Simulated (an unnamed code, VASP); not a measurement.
In2O3 in VASP and in the unnamed code

```
In O
1.0
     2.73051    1.57646    4.78980
    -2.73051    1.57646    4.78980
     0.00000   -3.15292    4.78980
In O
4 6
Direct
  0.64232 0.64232 0.64232
  0.85768 0.85768 0.85768
  0.35768 0.35768 0.35768
  0.14232 0.14232 0.14232
  0.04554 0.75000 0.45446
  0.75000 0.45446 0.04554
  0.45446 0.04554 0.75000
  0.95446 0.25000 0.54554
  0.54554 0.95446 0.25000
  0.25000 0.54554 0.95446
```

Alike in both runs: functional LDA; k mesh 6 × 6 × 6; occupations gaussian, width 0.02 eV; no spin polarisation.

The unnamed code relaxed the structure, and its values are those at the end. VASP's run is a single point on that final structure, the one shown.

```csv
,VASP,unnamed code
version,VASP 6.6.1,unnamed code
potentials or method,"VASP PAW LDA potentials, release 64 (In_d, O)","scalar-relativistic, plane waves, PAW"
plane-wave cutoff (eV),600,420
valence electrons in the cell,88,88
```

```csv
,VASP,unnamed code,unnamed code less VASP
gap on the k mesh at the Fermi level (eV),1.32,1.29,-0.022
least direct gap on the mesh (eV),1.35,1.32,-0.023
pressure (GPa),0.7,0.0,-0.68
```

The unnamed code warns that its potentials were made for another functional, while VASP's fit it. LDA's correlation is that of Perdew and Zunger in VASP and of Perdew and Wang (1992) in the unnamed code.

Run times:

|  | VASP | unnamed code |
| --- | --- | --- |
| wall time | not given | 7 s |
| run on | 1 core | 8 threads |
| processor | virtual AMD Turin | AMD EPYC 9R45 (Zen 5) |
| launch command | `mpirun -np 1 vasp_std > vasp.out` | `dft run input.yaml --threads 8 --pin off --max-ram 22528MiB --backend cpu --events-out ev --progress --plain --runs-dir out` |

Each time is that of a single run on a host shared with other jobs, which can slow it. The unnamed code's time covers its whole relaxation, of 9 steps. The unnamed code was a development build.
